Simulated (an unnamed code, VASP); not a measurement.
**Two plane-wave programs on Ti4H**

```
Ti H
1.0
    -2.51168    2.51168    2.51168
     2.51168   -2.51168    2.51168
     2.51168    2.51168   -2.51168
Ti H
4 1
Direct
  0.00000 0.00000 0.50000
  0.00000 0.50000 0.00000
  0.50000 0.00000 0.00000
  0.50000 0.50000 0.50000
  0.00000 0.00000 0.00000
```

Change from the starting cell: species swapped into the MnGa4 type (Im-3m, No. 229).

Alike in both runs: task relaxation of cell and atoms; functional PBE; k mesh 6 × 6 × 6; occupations gaussian, width 0.1 eV; no spin polarisation.

|  | VASP | unnamed code |
| --- | --- | --- |
| version | VASP 6.6.1 | unnamed code |
| potentials or method | VASP PAW PBE potentials, release 64 (Ti_sv, H), cutoff 600 eV | scalar-relativistic, plane waves, PAW |
| valence electrons in the cell | 49 | 49 |

```tsv
	VASP	unnamed code	unnamed code less VASP
gap on the k mesh at the Fermi level, each at its own relaxed structure (eV)	none	none	-
relaxed volume (Å³/atom)	14.84	14.85	+0.008
relaxed cell length with the largest relative difference (Å)	4.585	4.586	+0.0009
```

A gap of «none» marks a metal or a gap that the smearing closes.

Noted on VASP's run: the volume moved by over 15 %.

How long it took:

- unnamed code: 4.6 s of wall time on 1 thread of an AMD EPYC 9R45 (Zen 5), started by `dft run input.yaml --threads 1 --pin off --max-ram 2048MiB --backend cpu --events-out ev --progress --plain --runs-dir out`.

Each run was timed once on a shared host, so it is rough. The unnamed code's time covers its whole relaxation, of 5 steps. The unnamed code was a development build. These times show the scale of the cost.
